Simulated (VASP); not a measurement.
# B2W (P6/mmm) in VASP: a series of runs, part 2 of 2

VASP 6.6.1.

### 3 Electric field gradients, LDA (equal xx and yy strain of +1 %)

INCAR

```
SYSTEM = B2W
  ALGO = Normal
  EDIFF = 1E-8
  ENCUT = 420
  GGA_COMPAT = .FALSE.
  ISIF = 2
  ISMEAR = -1
  LASPH = .TRUE.
  LCHARG = .FALSE.
  LEFG = .TRUE.
  LREAL = .FALSE.
  LWAVE = .FALSE.
  NBANDS = 17
  NELM = 120
  PREC = Accurate
  SIGMA = 0.05
```

KPOINTS

```
k-points
0
G
  14 14 12
  0 0 0
```

POSCAR

```
B2W
1.0
    3.0502014347      0.0000000000      0.0000000000
   -1.5251007174      2.6415519291      0.0000000000
    0.0000000000      0.0000000000      3.0500000000
B W
2 1
Direct
    0.3333333333      0.6666666667      0.5000000000
    0.6666666667      0.3333333333      0.5000000000
    0.0000000000      0.0000000000      0.0000000000
```

Potentials or basis: VASP PAW LDA potentials, release 64 (B, W_sv).

Run with:

```sh
$ cat potpaw_LDA.64/B/POTCAR potpaw_LDA.64/W_sv/POTCAR > POTCAR
$ mpirun -np 1 vasp_std > vasp.out
```

OUTCAR:

```text
SYSTEM = B2W
   EDIFF = 1E-8
   ENCUT = 420
   ISIF = 2
   ISMEAR = -1
   LASPH = .TRUE.
   LREAL = .FALSE.
   NELM = 120
   PREC = Accurate

 ion  position               nearest neighbor table
   1  0.333  0.667  0.500-   2 1.76   2 1.76   2 1.76   3 2.33   3 2.33   3 2.33   3 2.33   3 2.33
                             3 2.33
   2  0.667  0.333  0.500-   1 1.76   1 1.76   1 1.76   3 2.33   3 2.33   3 2.33   3 2.33   3 2.33
                             3 2.33
   3  0.000  0.000  0.000-   1 2.33   2 2.33   1 2.33   2 2.33   2 2.33   2 2.33   1 2.33   1 2.33
                             2 2.33   2 2.33   1 2.33   1 2.33

  LATTYP: Found a hexagonal cell.
 ALAT       =     3.0502014347
 C/A-ratio  =     0.9999339602
[... 706 lines left out ...]
 ion       V_xx      V_yy      V_zz      V_xy      V_xz      V_yz
---------------------------------------------------------------------
   1      -0.916    -0.916     1.832     0.000     0.000     0.000
   2      -0.916    -0.916     1.832     0.000     0.000     0.000
   3      -4.073    -4.072     8.144     0.001    -0.000    -0.000
---------------------------------------------------------------------

 Electric field gradients after diagonalization (V/A^2)
 (convention: |V_zz| > |V_xx| > |V_yy|)
----------------------------------------------------------------------
 ion       V_xx      V_yy      V_zz     asymmetry (V_yy - V_xx)/ V_zz
----------------------------------------------------------------------
   1      -0.916    -0.916     1.832       0.000
   2      -0.916    -0.916     1.832       0.000
   3      -4.073    -4.071     8.144       0.000
----------------------------------------------------------------------

           NMR quadrupolar parameters

 Cq : quadrupolar parameter    Cq=e*Q*V_zz/h
 eta: asymmetry parameters     (V_yy - V_xx)/ V_zz
 Q  : nuclear electric quadrupole moment in mb (millibarn)
----------------------------------------------------------------------
 ion       Cq(MHz)       eta       Q (mb)
----------------------------------------------------------------------
   1       0.004       0.000       1.000
   2       0.004       0.000       1.000
   3       0.020       0.000       1.000
----------------------------------------------------------------------
```

OSZICAR:

```text
N       E                     dE             d eps       ncg     rms          rms(c)
DAV:   1     0.102765620312E+03    0.10277E+03   -0.90210E+03  5744   0.110E+03
DAV:   2    -0.295071444367E+02   -0.13227E+03   -0.12880E+03  6578   0.310E+02
DAV:   3    -0.328251247031E+02   -0.33180E+01   -0.32766E+01  6884   0.469E+01
DAV:   4    -0.328437228137E+02   -0.18598E-01   -0.18576E-01  6875   0.357E+00
DAV:   5    -0.328438167483E+02   -0.93935E-04   -0.93929E-04  6752   0.265E-01    0.355E+01
DAV:   6    -0.293590504484E+02    0.34848E+01   -0.13908E+01  6499   0.264E+01    0.963E+00
DAV:   7    -0.293279454301E+02    0.31105E-01   -0.30415E-01  6043   0.461E+00    0.632E+00
DAV:   8    -0.293092877011E+02    0.18658E-01   -0.13286E-02  6997   0.122E+00    0.383E-01
DAV:   9    -0.293088173492E+02    0.47035E-03   -0.73550E-04  6492   0.273E-01    0.609E-02
DAV:  10    -0.293088001197E+02    0.17230E-04   -0.63127E-05  6918   0.666E-02    0.954E-03
DAV:  11    -0.293088007399E+02   -0.62022E-06   -0.20576E-06  6301   0.132E-02    0.413E-03
DAV:  12    -0.293088008300E+02   -0.90100E-07   -0.48863E-07  6749   0.493E-03    0.115E-03
DAV:  13    -0.293088008173E+02    0.12772E-07   -0.33574E-08  6259   0.122E-03    0.283E-04
DAV:  14    -0.293088008187E+02   -0.14170E-08   -0.75717E-10  3104   0.265E-04
   1 F= -.29308801E+02 E0= -.29303107E+02  d E =-.113884E-01
```

Run time: 45 s. Hardware: 1 thread of Intel Xeon 8481C, shared host; peak memory 0.16 GiB.

What came out:

```yaml
Free_energy: -29.3088 eV
Pressure: 15.7 GPa
Band_gap_on_the_k_mesh: zero (bands 10 and 11 overlap by 4.72 eV)
Largest_electric_field_gradient_by_atom: B +1.8; W +8.1 V/Å²
```

Stress tensor (GPa, compression positive):
```
 9.17  0.00  0.00
 0.00  9.17  0.00
 0.00  0.00 28.67
```

Electric field gradients, principal values (V/Å²):
| atom | least | middle | greatest (by size) |
| --- | --- | --- | --- |
| 1 B | -0.916 | -0.916 | 1.832 |
| 2 B | -0.916 | -0.916 | 1.832 |
| 3 W | -4.071 | -4.073 | 8.144 |

Caveat: the cell differs from its parent crystal (equal xx and yy strain of +1 %); the stress differs along the axes, from 9 to 29 GPa; without QUAD_EFG the Cq values of the log hold for a quadrupole moment of 1 mb, not for the nuclei; spin-orbit coupling is left out, which moves the levels of the heavy elements.

### 4 Electric field gradients, LDA (zz strain of -2 %)

INCAR

```
PREC     = Accurate       # precision mode
ENCUT    = 420            # plane-wave cutoff, eV
EDIFF    = 1E-8           # SCF threshold, eV
ISMEAR   = -1             # smearing method
SIGMA    = 0.05           # smearing width, eV
LREAL    = F              # projectors in reciprocal space
LASPH    = T              # aspherical terms in the spheres
NELM     = 120            # most SCF steps
ALGO     = Normal         # electronic algorithm
ISIF     = 2              # what is computed and relaxed
LWAVE    = F              # write WAVECAR
LCHARG   = F              # write CHGCAR
LEFG     = T            
NBANDS   = 17             # bands
GGA_COMPAT= F
```

KPOINTS

```
regular mesh
0
Gamma
  14 14 12
```

POSCAR

```
B2W
1.0
    3.0200014205      0.0000000000      0.0000000000
   -1.5100007103      2.6153979496      0.0000000000
    0.0000000000      0.0000000000      2.9890000000
B W
2 1
Direct
    0.3333333333      0.6666666667      0.5000000000
    0.6666666667      0.3333333333      0.5000000000
    0.0000000000      0.0000000000      0.0000000000
```

Potentials or basis: VASP PAW LDA potentials, release 64 (B, W_sv).

Run with:

```sh
$ cat potpaw_LDA.64/B/POTCAR potpaw_LDA.64/W_sv/POTCAR > POTCAR
$ mpirun -np 1 vasp_std > vasp.out
```

OUTCAR:

```text
PREC = Accurate
   ENCUT = 420
   EDIFF = 1E-8
   ISMEAR = -1
   LREAL = F
   LASPH = T
   NELM = 120
   ISIF = 2

 ion  position               nearest neighbor table
   1  0.333  0.667  0.500-   2 1.74   2 1.74   2 1.74   3 2.30   3 2.30   3 2.30   3 2.30   3 2.30
                             3 2.30
   2  0.667  0.333  0.500-   1 1.74   1 1.74   1 1.74   3 2.30   3 2.30   3 2.30   3 2.30   3 2.30
                             3 2.30
   3  0.000  0.000  0.000-   1 2.30   2 2.30   1 2.30   2 2.30   2 2.30   2 2.30   1 2.30   1 2.30
                             2 2.30   2 2.30   1 2.30   1 2.30

  LATTYP: Found a hexagonal cell.
 ALAT       =     3.0200014205
 C/A-ratio  =     0.9897346338
[... 705 lines left out ...]
---------------------------------------------------------------------
 ion       V_xx      V_yy      V_zz      V_xy      V_xz      V_yz
---------------------------------------------------------------------
   1      -0.809    -0.809     1.618     0.000     0.000     0.000
   2      -0.809    -0.809     1.618     0.000     0.000     0.000
   3       0.748     0.749    -1.497     0.001     0.000    -0.000
---------------------------------------------------------------------

 Electric field gradients after diagonalization (V/A^2)
 (convention: |V_zz| > |V_xx| > |V_yy|)
----------------------------------------------------------------------
 ion       V_xx      V_yy      V_zz     asymmetry (V_yy - V_xx)/ V_zz
----------------------------------------------------------------------
   1      -0.809    -0.809     1.618       0.000
   2      -0.809    -0.809     1.618       0.000
   3       0.749     0.748    -1.497       0.001
----------------------------------------------------------------------

           NMR quadrupolar parameters

 Cq : quadrupolar parameter    Cq=e*Q*V_zz/h
 eta: asymmetry parameters     (V_yy - V_xx)/ V_zz
 Q  : nuclear electric quadrupole moment in mb (millibarn)
----------------------------------------------------------------------
 ion       Cq(MHz)       eta       Q (mb)
----------------------------------------------------------------------
   1       0.004       0.000       1.000
   2       0.004       0.000       1.000
   3      -0.004       0.001       1.000
----------------------------------------------------------------------
```

Run time: 34 s. Hardware: 1 thread of Intel Xeon 8481C, shared host; peak memory 0.16 GiB.

Results:

- Free energy: -29.1380 eV
- Pressure: 34.1 GPa
- Band gap on the k mesh: zero (bands 10 and 11 overlap by 5.09 eV)
- Largest electric field gradient by atom: B +1.6; W -1.5 V/Å²

Stress tensor (GPa, compression positive):
```
26.07  0.00  0.00
 0.00 26.07  0.00
 0.00  0.00 50.03
```

Electric field gradients, principal values (V/Å²):
```tsv
atom	least	middle	greatest (by size)
1 B	-0.809	-0.809	1.618
2 B	-0.809	-0.809	1.618
3 W	0.748	0.749	-1.497
```

Caveat: the cell differs from its parent crystal (zz strain of -2 %); the stress differs along the axes, from 26 to 50 GPa; without QUAD_EFG the Cq values of the log hold for a quadrupole moment of 1 mb, not for the nuclei; spin-orbit coupling is left out, which moves the levels of the heavy elements.

### 5 Electric field gradients, LDA (zz strain of +1 %)

INCAR

```
ALGO = Normal
EDIFF = 1E-8
ENCUT = 420
GGA_COMPAT = False
ISIF = 2
ISMEAR = -1
LASPH = True
LCHARG = False
LEFG = True
LREAL = False
LWAVE = False
NBANDS = 17
NELM = 120
PREC = Accurate
SIGMA = 0.05
```

KPOINTS

```
k-points
0
Gamma
  14 14 12
```

Changes to POSCAR since step 4:

```diff
@@ -4,3 +4,3 @@
    -1.5100007103      2.6153979496      0.0000000000
-    0.0000000000      0.0000000000      2.9890000000
+    0.0000000000      0.0000000000      3.0805000000
 B W
```

Potentials or basis: VASP PAW LDA potentials, release 64 (B, W_sv).

Run with:

```sh
$ cat potpaw_LDA.64/B/POTCAR potpaw_LDA.64/W_sv/POTCAR > POTCAR
$ mpirun -np 1 vasp_std > vasp.out
```

OUTCAR:

```text
EDIFF = 1E-8
   ENCUT = 420
   ISIF = 2
   ISMEAR = -1
   LASPH = True
   LREAL = False
   NELM = 120
   PREC = Accurate

 ion  position               nearest neighbor table
   1  0.333  0.667  0.500-   2 1.74   2 1.74   2 1.74   3 2.33   3 2.33   3 2.33   3 2.33   3 2.33
                             3 2.33
   2  0.667  0.333  0.500-   1 1.74   1 1.74   1 1.74   3 2.33   3 2.33   3 2.33   3 2.33   3 2.33
                             3 2.33
   3  0.000  0.000  0.000-   1 2.33   2 2.33   1 2.33   2 2.33   2 2.33   2 2.33   1 2.33   1 2.33
                             2 2.33   2 2.33   1 2.33   1 2.33

  LATTYP: Found a hexagonal cell.
 ALAT       =     3.0200014205
 C/A-ratio  =     1.0200326328

[... 705 lines left out ...]
 ion       V_xx      V_yy      V_zz      V_xy      V_xz      V_yz
---------------------------------------------------------------------
   1      -1.164    -1.164     2.327     0.000     0.000    -0.000
   2      -1.164    -1.164     2.327     0.000    -0.000     0.000
   3     -11.559   -11.558    23.117     0.001     0.000    -0.000
---------------------------------------------------------------------

 Electric field gradients after diagonalization (V/A^2)
 (convention: |V_zz| > |V_xx| > |V_yy|)
----------------------------------------------------------------------
 ion       V_xx      V_yy      V_zz     asymmetry (V_yy - V_xx)/ V_zz
----------------------------------------------------------------------
   1      -1.164    -1.164     2.327       0.000
   2      -1.164    -1.164     2.327       0.000
   3     -11.559   -11.558    23.117       0.000
----------------------------------------------------------------------

           NMR quadrupolar parameters

 Cq : quadrupolar parameter    Cq=e*Q*V_zz/h
 eta: asymmetry parameters     (V_yy - V_xx)/ V_zz
 Q  : nuclear electric quadrupole moment in mb (millibarn)
----------------------------------------------------------------------
 ion       Cq(MHz)       eta       Q (mb)
----------------------------------------------------------------------
   1       0.006       0.000       1.000
   2       0.006       0.000       1.000
   3       0.056       0.000       1.000
----------------------------------------------------------------------
```

stdout:

```text
POSCAR found type information on POSCAR B W
 POSCAR found :  2 types and       3 ions
 scaLAPACK will be used
 LDA part: xc-table for (Slater(with rela. corr.)+CA(PZ))
 , standard interpolation
 POSCAR, INCAR and KPOINTS ok, starting setup
 FFT: planning ... GRIDC
 FFT: planning ... GRID_SOFT
 FFT: planning ... GRID
 WAVECAR not read
 entering main loop
ion   1

ion   2

ion   3
```

Wall time 43 s (1 thread of Intel Xeon (Emerald Rapids), shared host); peak memory 0.16 GiB.

Results:

```
Free energy                             : -29.3154 eV
Pressure                                : 20.0 GPa
Band gap on the k mesh                  : zero (bands 10 and 11 overlap by 4.60 eV)
Largest electric field gradient by atom : B +2.3; W +23.1 V/Å²
```

Levels at points of the mesh, in eV from the Fermi level:
| k point | band 8 | band 9 | band 10 | band 11 | band 12 | band 13 |
| --- | --- | --- | --- | --- | --- | --- |
| (0.00, 0.00, 0.00) | -6.14 | -3.79 | 0.34 | 0.34 | 3.19 | 3.19 |
| (0.50, 0.00, 0.00) | -6.30 | -5.44 | -0.68 | 1.43 | 1.48 | 2.34 |
| (0.00, 0.00, 0.50) | -3.57 | -2.92 | -2.92 | -2.67 | -2.67 | 0.54 |
| (0.50, 0.00, 0.50) | -7.93 | -4.96 | 1.93 | 2.07 | 3.33 | 5.14 |

Electric field gradients, principal values (V/Å²):
| atom | least | middle | greatest (by size) |
| --- | --- | --- | --- |
| 1 B | -1.164 | -1.164 | 2.327 |
| 2 B | -1.164 | -1.164 | 2.327 |
| 3 W | -11.558 | -11.559 | 23.117 |

Caveat: the cell differs from its parent crystal (zz strain of +1 %); the stress differs along the axes, from 15 to 29 GPa; without QUAD_EFG the Cq values of the log hold for a quadrupole moment of 1 mb, not for the nuclei; spin-orbit coupling is left out, which moves the levels of the heavy elements.

### 6 Electric field gradients, LDA (equal xx and yy strain of +1 %)

INCAR

```
SYSTEM = B2W
PREC     = Accurate       ! precision mode
ENCUT    = 420            ! plane-wave cutoff, eV
EDIFF    = 1E-8           ! SCF threshold, eV
ISMEAR   = -1             ! smearing method
SIGMA    = 0.05           ! smearing width, eV
LREAL    = .FALSE.        ! projectors in reciprocal space
LASPH    = .TRUE.         ! aspherical terms in the spheres
NELM     = 120            ! most SCF steps
ALGO     = Normal         ! electronic algorithm
ISIF     = 2              ! what is computed and relaxed
LWAVE    = .FALSE.        ! write WAVECAR
LCHARG   = .FALSE.        ! write CHGCAR
GGA      = CA             ! functional
LEFG     = .TRUE.       
NBANDS   = 17             ! bands
GGA_COMPAT= .FALSE.
```

KPOINTS

```
regular mesh
0
G
  14 14 12
  0 0 0
```

POSCAR

```
B2W
1.0
    3.0502014347      0.0000000000      0.0000000000
   -1.5251007174      2.6415519291      0.0000000000
    0.0000000000      0.0000000000      3.0500000000
B W
2 1
Direct
    0.3333333333      0.6666666667      0.5000000000
    0.6666666667      0.3333333333      0.5000000000
    0.0000000000      0.0000000000      0.0000000000
```

Potentials or basis: VASP PAW LDA potentials, release 64 (B, W_sv).

Run with:

```sh
$ cat potpaw_LDA.64/B/POTCAR potpaw_LDA.64/W_sv/POTCAR > POTCAR
$ mpirun -np 1 vasp_std > vasp.out
```

OUTCAR:

```text
SYSTEM = B2W
   PREC = Accurate
   ENCUT = 420
   EDIFF = 1E-8
   ISMEAR = -1
   LREAL = .FALSE.
   LASPH = .TRUE.
   NELM = 120
   ISIF = 2
   GGA = CA

 ion  position               nearest neighbor table
   1  0.333  0.667  0.500-   2 1.76   2 1.76   2 1.76   3 2.33   3 2.33   3 2.33   3 2.33   3 2.33
                             3 2.33
   2  0.667  0.333  0.500-   1 1.76   1 1.76   1 1.76   3 2.33   3 2.33   3 2.33   3 2.33   3 2.33
                             3 2.33
   3  0.000  0.000  0.000-   1 2.33   2 2.33   1 2.33   2 2.33   2 2.33   2 2.33   1 2.33   1 2.33
                             2 2.33   2 2.33   1 2.33   1 2.33

[... 706 lines left out ...]

 Electric field gradients (V/A^2)
---------------------------------------------------------------------
 ion       V_xx      V_yy      V_zz      V_xy      V_xz      V_yz
---------------------------------------------------------------------
   1      -0.916    -0.916     1.832     0.000     0.000     0.000
   2      -0.916    -0.916     1.832     0.000     0.000     0.000
   3      -4.073    -4.072     8.144     0.001    -0.000    -0.000
---------------------------------------------------------------------

 Electric field gradients after diagonalization (V/A^2)
 (convention: |V_zz| > |V_xx| > |V_yy|)
----------------------------------------------------------------------
 ion       V_xx      V_yy      V_zz     asymmetry (V_yy - V_xx)/ V_zz
----------------------------------------------------------------------
   1      -0.916    -0.916     1.832       0.000
   2      -0.916    -0.916     1.832       0.000
   3      -4.073    -4.071     8.144       0.000
----------------------------------------------------------------------

           NMR quadrupolar parameters

 Cq : quadrupolar parameter    Cq=e*Q*V_zz/h
 eta: asymmetry parameters     (V_yy - V_xx)/ V_zz
 Q  : nuclear electric quadrupole moment in mb (millibarn)
----------------------------------------------------------------------
 ion       Cq(MHz)       eta       Q (mb)
----------------------------------------------------------------------
   1       0.004       0.000       1.000
   2       0.004       0.000       1.000
   3       0.020       0.000       1.000
----------------------------------------------------------------------
```

It took 72 s on 1 thread of Intel Xeon (Emerald Rapids), shared host; peak memory 0.16 GiB.

What came out:

```yaml
Free_energy: -29.3088 eV
Pressure: 15.7 GPa
Band_gap_on_the_k_mesh: zero (bands 10 and 11 overlap by 4.72 eV)
Largest_electric_field_gradient_by_atom: B +1.8; W +8.1 V/Å²
```

Levels at points of the mesh, in eV from the Fermi level:
```
           k point  band 6  band 7  band 8  band 9  band 10  band 11  band 12  band 13  band 14  band 15
(0.00, 0.00, 0.00)   -6.24   -6.24   -6.03   -3.54     0.34     0.34     3.34     3.34     3.38     3.38
(0.50, 0.00, 0.00)  -11.07   -6.28   -6.20   -5.44    -0.62     1.26     1.55     2.11     5.82     6.98
(0.00, 0.00, 0.50)  -11.25   -3.73   -3.73   -2.96    -2.96    -2.66    -2.66     0.92     3.19     7.59
(0.50, 0.00, 0.50)   -9.13   -8.06   -7.86   -5.00     1.91     2.13     3.22     4.97     5.31     5.96
```

Electric field gradients, principal values (V/Å²):
| atom | least | middle | greatest (by size) |
| --- | --- | --- | --- |
| 1 B | -0.916 | -0.916 | 1.832 |
| 2 B | -0.916 | -0.916 | 1.832 |
| 3 W | -4.071 | -4.073 | 8.144 |

Caveat: the cell differs from its parent crystal (equal xx and yy strain of +1 %); the stress differs along the axes, from 9 to 29 GPa; without QUAD_EFG the Cq values of the log hold for a quadrupole moment of 1 mb, not for the nuclei; spin-orbit coupling is left out, which moves the levels of the heavy elements.

### 7 Overview

```csv
potentials or basis,cell,cutoff (eV),gap on the mesh (eV),pressure (GPa)
"VASP PAW LDA potentials, release 64 (B_h, W_sv)","a = 3.060, b = 3.060, c = 3.090 Å, angles 90.0, 90.0, 120.0°, 3 atoms",1000,none,7.8
"VASP PAW LDA potentials, release 64 (B, W_sv)","a = 3.050 Å, angles 90.0, 90.0, 120.0°, 3 atoms",420,none,15.7
"VASP PAW LDA potentials, release 64 (B, W_sv)","a = 3.020, b = 3.020, c = 2.989 Å, angles 90.0, 90.0, 120.0°, 3 atoms",420,none,34.1
"VASP PAW LDA potentials, release 64 (B, W_sv)","a = 3.020, b = 3.020, c = 3.080 Å, angles 90.0, 90.0, 120.0°, 3 atoms",420,none,20.0
```

Alike in all rows: task electric field gradients; level LDA; no spin polarisation; k mesh 14 × 14 × 12; smearing fermi-dirac 0.05 eV.

Caveats: spin-orbit coupling is left out, which moves the levels of the heavy elements; the stress differs along the axes, from 2 to 19 GPa (at least some runs); the stress differs along the axes, from 9 to 29 GPa (at least some runs); the stress differs along the axes, from 26 to 50 GPa (at least some runs); the stress differs along the axes, from 15 to 29 GPa (at least some runs).

Total energies depend on the potentials used, so only differences within one code and one set of settings carry meaning.
